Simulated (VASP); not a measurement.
# Cu (I4_1/amd) in VASP: notebook

Runs on Cu. Level: PBE. Tasks: relaxation of cell and atoms, single point.

Everything below comes from runs of VASP 6.6.1. Logs are shortened: lines on timing, memory, paths and dates and some standing lists are left out, and cuts for length are marked.

## Step 1: The cell of the first run

The structure is tetragonal, space group I4_1/amd (No. 141). The conventional cell has a = 3.830 Å, b = 3.830 Å, c = 2.043 Å, α = 90.00°, β = 90.00°, γ = 90.00°. Within 2.6 Å of Cu (site symmetry -4m2) lie 10 Cu at 1.98 to 2.45 Å.

## Step 2: Relaxation of cell and atoms, PBE, target pressure 260 GPa, at which the enthalpy is minimised

File INCAR:

```
SYSTEM = Cu
  ALGO = Normal
  EDIFF = 1E-6
  EDIFFG = -0.005
  ENCUT = 600
  GGA = PE
  IBRION = 2
  ISIF = 3
  ISMEAR = -1
  LASPH = .True.
  LCHARG = .False.
  LREAL = .False.
  LWAVE = .False.
  NELM = 60
  NSW = 32
  PREC = Accurate
  PSTRESS = 2600.0
  SIGMA = 0.1
```

File KPOINTS:

```
k-points
0
Gamma
  21 21 21
  0 0 0
```

File POSCAR:

```
Cu
1.0
   -1.9149019254      1.9149019254      1.0213051711
    1.9149019254     -1.9149019254      1.0213051711
    1.9149019254      1.9149019254     -1.0213051711
Cu
2
Direct
   -0.3750000000     -0.1250000000     -0.2500000000
    0.3750000000      0.1250000000      0.2500000000
```

Potentials or basis: VASP PAW PBE potentials, release 64 (Cu).

Command:

```
$ cat potpaw_PBE.64/Cu/POTCAR > POTCAR
$ mpirun -np 1 vasp_std > vasp.out
```

OUTCAR:

```text
SYSTEM = Cu
   EDIFF = 1E-6
   EDIFFG = -0.005
   ENCUT = 600
   GGA = PE
   IBRION = 2
   ISIF = 3
   ISMEAR = -1
   LASPH = .True.
   LREAL = .False.
   NELM = 60
   NSW = 32
   PREC = Accurate
   PSTRESS = 2600.0

 ion  position               nearest neighbor table
   1  0.625  0.875  0.750-   2 1.98   2 1.98   2 1.98   2 1.98   2 2.45   2 2.45   2 2.45   2 2.45

   2  0.375  0.125  0.250-   1 1.98   1 1.98   1 1.98   1 1.98   1 2.45   1 2.45   1 2.45   1 2.45

  LATTYP: Found a body centered tetragonal cell.
 ALAT       =     3.8298038508
 C/A-ratio  =     0.5333459419

  Lattice vectors:

 A1 = (  -1.9149019254,   1.9149019254,   1.0213051711)
 A2 = (   1.9149019254,  -1.9149019254,   1.0213051711)
 A3 = (   1.9149019254,   1.9149019254,  -1.0213051711)

Analysis of symmetry for initial positions (statically):
=====================================================================
 Subroutine PRICEL returns:
 Original cell was already a primitive cell.

 Routine SETGRP: Setting up the symmetry group for a
 body centered tetragonal supercell.

 Subroutine GETGRP returns: Found 16 space group operations
 (whereof  4 operations were pure point group operations)
 out of a pool of 16 trial point group operations.

The static configuration has the point symmetry C_2h.
 The point group associated with its full space group is D_4h.

Analysis of symmetry for dynamics (positions and initial velocities):
=====================================================================
 Subroutine PRICEL returns:
 Original cell was already a primitive cell.

 Routine SETGRP: Setting up the symmetry group for a
 body centered tetragonal supercell.

 Subroutine GETGRP returns: Found 16 space group operations
 (whereof  4 operations were pure point group operations)
 out of a pool of 16 trial point group operations.

The dynamic configuration has the point symmetry C_2h.
 The point group associated with its full space group is D_4h.

 Subroutine INISYM returns: Found 16 space group operations
 (whereof  4 operations are pure point group operations),
 and found     1 'primitive' translations

----------------------------------------------------------------------------------------

                                     Primitive cell

  volume of cell :      14.9799

  direct lattice vectors                    reciprocal lattice vectors
    -1.914901925  1.914901925  1.021305171     0.000000000  0.261109978  0.489569635
     1.914901925 -1.914901925  1.021305171     0.261109978  0.000000000  0.489569635
     1.914901925  1.914901925 -1.021305171     0.261109978  0.261109978  0.000000000

  length of vectors
     2.894263813  2.894263813  2.894263813     0.554848491  0.554848491  0.369265272

  position of ions in fractional coordinates (direct lattice)
     0.625000000  0.875000000  0.750000000
     0.375000000  0.125000000  0.250000000

  ion indices of the primitive-cell ions
   primitive index   ion index
                 1           1
                 2           2

----------------------------------------------------------------------------------------

 KPOINTS: k-points

Automatic generation of k-mesh.
 Grid dimensions read from file:
 generate k-points for:   21   21   21

 Generating k-lattice:

  Cartesian coordinates                     Fractional coordinates (reciprocal lattice)
     0.000000000  0.012433808  0.023312840     0.047619048  0.000000000  0.000000000
     0.012433808  0.000000000  0.023312840     0.000000000  0.047619048  0.000000000
     0.012433808  0.012433808  0.000000000     0.000000000  0.000000000  0.047619048

  Length of vectors
     0.026421357  0.026421357  0.017584061

  Shift w.r.t. Gamma in fractional coordinates (k-lattice)
     0.000000000  0.000000000  0.000000000

 Subroutine IBZKPT returns following result:
 ===========================================

 Found    726 irreducible k-points:

 Following reciprocal coordinates:
            Coordinates               Weight
  0.000000  0.000000  0.000000      1.000000
  0.047619  0.000000  0.000000      8.000000
  0.095238  0.000000  0.000000      8.000000
  0.142857  0.000000  0.000000      8.000000
  0.190476  0.000000  0.000000      8.000000
  0.238095  0.000000 -0.000000      8.000000
[... 16 lines left out ...]
 -0.428571  0.047619  0.000000     16.000000
 -0.380952  0.047619  0.000000     16.000000
 [... further k-points ...]
   k-points           NKPTS =    726   k-points in BZ     NKDIM =    726   number of bands    NBANDS=     15
   number of dos      NEDOS =    301   number of ions     NIONS =      2
   total plane-waves  NPLWV =  13824
   dimension x,y,z NGX =    24 NGY =   24 NGZ =   24
   dimension x,y,z NGXF=    48 NGYF=   48 NGZF=   48
   ions per type =               2
   NGX,Y,Z   is equivalent  to a cutoff of  13.79, 13.79, 13.79 a.u.
   NGXF,Y,Z  is equivalent  to a cutoff of  27.57, 27.57, 27.57 a.u.
 SYSTEM =  Cu
   PREC   = accura    normal or accurate (medium, high low for compatibility)
   ISTART =      0    job   : 0-new  1-cont  2-samecut
   ICHARG =      2    charge: 1-file 2-atom 10-const
   ISPIN  =      1    spin polarized calculation?
   LNONCOLLINEAR =      F non collinear calculations
   LSORBIT =      F    spin-orbit coupling
   LASPH  =      T    aspherical Exc in radial PAW
   ENCUT  =  600.0 eV  44.10 Ry    6.64 a.u.   5.78  5.78  5.78*2*pi/ulx,y,z
   NELM   =     60;   NELMIN=  2; NELMDL= -5     # of ELM steps
   EDIFF  = 0.1E-05   stopping-criterion for ELM
   LREAL  =      F    real-space projection
   EDIFFG = -.5E-02   stopping-criterion for IOM
   NSW    =     32    number of steps for IOM
   IBRION =      2    ionic relax: 0-MD 1-quasi-New 2-CG
   NFREE  =      1    steps in history (QN), initial steepest desc. (CG)
   ISIF   =      3    stress and relaxation
   ISYM   =      2    0-nonsym 1-usesym 2-fastsym
   POTIM  = 0.5000    time-step for ionic-motion
   TEBEG  =    0.0;   TEEND  =   0.0 temperature during run
   PSTRESS= 2600.0 pullay stress
   NELECT =      22.0000    total number of electrons
   NUPDOWN=      -1.0000    fix difference up-down
   EMIN   =  10.00;   EMAX   =-10.00  energy-range for DOS
   EFERMI =   0.00;   METHOD = LEGACY
   ISMEAR =    -1;   SIGMA  =   0.10  broadening in eV -4-tet -1-fermi 0-gaus
   EFERMI_NEDOS =   21; number of points for ismear=-14 and -15
   IALGO  =     38    algorithm
   IMIX   =      4    mixing-type and parameters
     AMIX     =   0.40;   BMIX     =  1.00
     AMIX_MAG =   1.60;   BMIX_MAG =  1.00
  volume/ion in A,a.u.               =       7.49        50.54
  Fermi-wavevector in a.u.,A,eV,Ry     =   1.860856  3.516509 47.114071  3.462787
  Thomas-Fermi vector in A             =   2.908776
   LORBIT       =      0    0 simple, 1 ext, 2 COOP (PROOUT), +10 PAW based schemes
   GGA     = PE    functional components
   LHFCALC =     F    Hartree Fock is set to
   AEXX    =    0.0000 exact exchange contribution
   IVDW    =     0    specifies the selected vdW correction
   LEPSILON=     F    determine dielectric tensor
   LRPA    =     F    only Hartree local field effects (RPA)
 conjugate gradient relaxation of ions
 non-spin polarized calculation
  energy-cutoff  :      600.00
  volume of cell :       14.98
 maximum number of plane-waves:       512
   NGX = 11   NGY = 11   NGZ = 11

--------------------------------------- Ionic step        1  -------------------------------------------

 number of electron      21.9999985 magnetization

 Free energy of the ion-electron system (eV)
  ---------------------------------------------------
  ext. energy  EPLUGINS =         0.00000000
  ---------------------------------------------------
  free energy    TOTEN  =        -1.43544571 eV

  energy without entropy =       -1.41975770  energy(sigma->0) =       -1.42760170

------------------------ aborting loop because EDIFF is reached ----------------------------------------

  FORCE on cell =-STRESS in cart. coord.  units (eV):
  Direction    XX          YY          ZZ          XY          YZ          ZX
  --------------------------------------------------------------------------------------
  -------------------------------------------------------------------------------------
  Total       24.4573298     24.4573298     24.4926785     -0.0000000      0.0000000      0.0000000
  in kB     2615.8391048   2615.8391048   2619.6198406     -0.0000000      0.0000000      0.0000000
  external PRESSURE =      17.0993501 kB  Pullay stress =    2600.0000000 kB
[... 289 lines left out ...]
  enthalpy is  TOTEN    =        22.8736816763 eV   P V=       24.3504866552

--------------------------------------- Ionic step        9  -------------------------------------------

 number of electron      21.9999985 magnetization

 Free energy of the ion-electron system (eV)
  ---------------------------------------------------
  ext. energy  EPLUGINS =         0.00000000
  ---------------------------------------------------
  free energy    TOTEN  =        -1.47439070 eV

  energy without entropy =       -1.45867867  energy(sigma->0) =       -1.46653468

 E-fermi :  15.0440     XC(G=0): -15.5342

 val. band max:       15.0424186045   @ k =   0.3810   0.2381   0.0000
 cond. band min:      15.0461400610   @ k =  -0.3333   0.2857   0.0000
 fundamental gap:      0.0037214566
 Fermi energy:        15.0440011185

 k-point     1 :       0.0000    0.0000    0.0000
  band No.  band energies     occupation
      1       1.5655      2.00000
      2       6.0020      2.00000
      3       7.6502      2.00000
      4       8.1036      2.00000
      5       8.6654      2.00000
      6      11.7352      2.00000
      7      11.7352      2.00000
      8      11.7790      2.00000
      9      11.7790      2.00000
     10      13.0287      2.00000
     11      13.9019      1.99998
     12      21.2147      0.00000
     13      21.2147      0.00000
     14      29.0286      0.00000
     15      32.8559      0.00000
[... 397 lines left out ...]
 k-point    24 :      -0.3810    0.0476    0.0000
  band No.  band energies     occupation
      1       6.0496      2.00000
      2       7.1313      2.00000
      3       7.9662      2.00000
      4       8.8552      2.00000
      5       9.5758      2.00000
      6      10.0191      2.00000
      7      10.8498      2.00000
      8      11.7093      2.00000
      9      12.2418      2.00000
     10      12.4659      2.00000
     11      13.1643      2.00000
     12      22.3454      0.00000
     13      24.0833      0.00000
     14      26.0820      0.00000
     15      32.1294      0.00000

 [... further k-points ...]

------------------------ aborting loop because EDIFF is reached ----------------------------------------

  FORCE on cell =-STRESS in cart. coord.  units (eV):
  Direction    XX          YY          ZZ          XY          YZ          ZX
  --------------------------------------------------------------------------------------
  -------------------------------------------------------------------------------------
  Total       24.3461438     24.3461438     24.3564241      0.0000000      0.0000000      0.0000000
  in kB     2599.7942315   2599.7942315   2600.8920105      0.0000000      0.0000000      0.0000000
  external PRESSURE =       0.1601578 kB  Pullay stress =    2600.0000000 kB
[... 17 lines left out ...]
  FREE ENERGIE OF THE ION-ELECTRON SYSTEM (eV)
  ---------------------------------------------------
  free  energy   TOTEN  =        -1.4743906992 eV

  energy  without entropy=       -1.4586786670  energy(sigma->0) =       -1.46653468

  enthalpy is  TOTEN    =        22.8736800316 eV   P V=       24.3480707307

 reached required accuracy - stopping structural energy minimisation
```

It took 4.6 min on 1 thread of Intel Xeon Platinum 8488C (Sapphire Rapids), shared host; peak memory 0.3 GiB.

What came out:

```yaml
Free_energy: -1.4744 eV
Relaxed_volume: 7.50 Å³/atom
Relaxed_cell: a = 2.896 Å, b = 2.896 Å, c = 2.896 Å, α = 97.16°, β = 97.16°, γ = 138.67°
Space_group_after_relaxing_to_0.1_Å: I4_1/amd (No. 141)
Energy_change_on_relaxing_the_run_minimises_the_enthalpy: -19.5 meV/atom
Ionic_steps: 9
Pressure_after_relaxing: 260.0 GPa
Band_gap_on_the_k_mesh: zero (bands 11 and 12 overlap by 7.06 eV)
```

The path:
| step | energy change (eV) | largest force (eV/Å) | pressure (GPa) | volume (Å³) |
| --- | --- | --- | --- | --- |
| 1 | 0.0000 | 0.0000 | 261.71 | 14.98 |
| 2 | -0.2772 | 0.0000 | 249.18 | 15.15 |
| 3 | -0.0373 | 0.0000 | 259.98 | 15.00 |
| 4 | -0.0365 | 0.0000 | 260.23 | 15.00 |
| 5 | -0.0402 | 0.0000 | 259.77 | 15.00 |
| 6 | -0.0384 | 0.0000 | 259.91 | 15.00 |
| 7 | -0.0376 | 0.0000 | 260.21 | 15.00 |
| 8 | -0.0414 | 0.0000 | 259.62 | 15.01 |
| 9 | -0.0389 | 0.0000 | 260.02 | 15.00 |

Final structure:
```cif
data_structure
_symmetry_space_group_name_H-M 'P 1'
_symmetry_Int_Tables_number 1
_cell_length_a 2.8957
_cell_length_b 2.8957
_cell_length_c 2.8957
_cell_angle_alpha 97.155
_cell_angle_beta 97.155
_cell_angle_gamma 138.666
_cell_volume 15.00
loop_
_atom_site_label
_atom_site_type_symbol
_atom_site_fract_x
_atom_site_fract_y
_atom_site_fract_z
_atom_site_occupancy
Cu1 Cu 0.62500 0.87500 0.75000 1
Cu2 Cu 0.37500 0.12500 0.25000 1
```

Levels at points of the mesh, in eV from the Fermi level:
| k point | band 8 | band 9 | band 10 | band 11 | band 12 | band 13 | band 14 | band 15 |
| --- | --- | --- | --- | --- | --- | --- | --- | --- |
| (0.00, 0.00, 0.00) | -3.27 | -3.27 | -2.02 | -1.14 | 6.17 | 6.17 | 13.98 | 17.81 |

Caveat: the cell is relaxed towards a set pressure, so the run minimises the enthalpy, not the energy.

## Step 3: Single point, PBE

File INCAR:

```
SYSTEM = Cu
PREC = Accurate
ENCUT = 520
EDIFF = 1E-6
ISMEAR = -1
SIGMA = 0.1
LREAL = .FALSE.
LASPH = .TRUE.
NELM = 60
ALGO = Normal
ISIF = 2
LWAVE = .FALSE.
LCHARG = .TRUE.
GGA = PE
LELF = .TRUE.
LVHAR = .TRUE.
NBANDS = 18
```

File KPOINTS:

```
Automatic mesh
0
G
  21 21 21
  0 0 0
```

POSCAR is that of step 2.

Potentials or basis: VASP PAW PBE potentials, release 64 (Cu).

Command:

```
$ cat potpaw_PBE.64/Cu/POTCAR > POTCAR
$ mpirun -np 1 vasp_std > vasp.out
```

Run time: 62 s. Hardware: 1 thread of Intel Xeon 6975P-C (Granite Rapids), shared host; peak memory 0.27 GiB.

Results (log left out):

| Property | Result |
| --- | --- |
| Free energy | -1.4348 eV |
| Pressure | 261.6 GPa |
| Band gap on the k mesh | zero (bands 11 and 12 overlap by 7.07 eV) |

Stress tensor (GPa, compression positive):
```
261.45   0.00   0.00
  0.00 261.45   0.00
  0.00   0.00 261.81
```

Levels at points of the mesh, in eV from the Fermi level:
```
           k point  band 7  band 8  band 9  band 10  band 11  band 12  band 13  band 14  band 15  band 16
(0.00, 0.00, 0.00)   -3.31   -3.27   -3.27    -2.02    -1.14     6.17     6.17    13.99    17.84    25.67
```

Caveat: the cell stands under pressure.
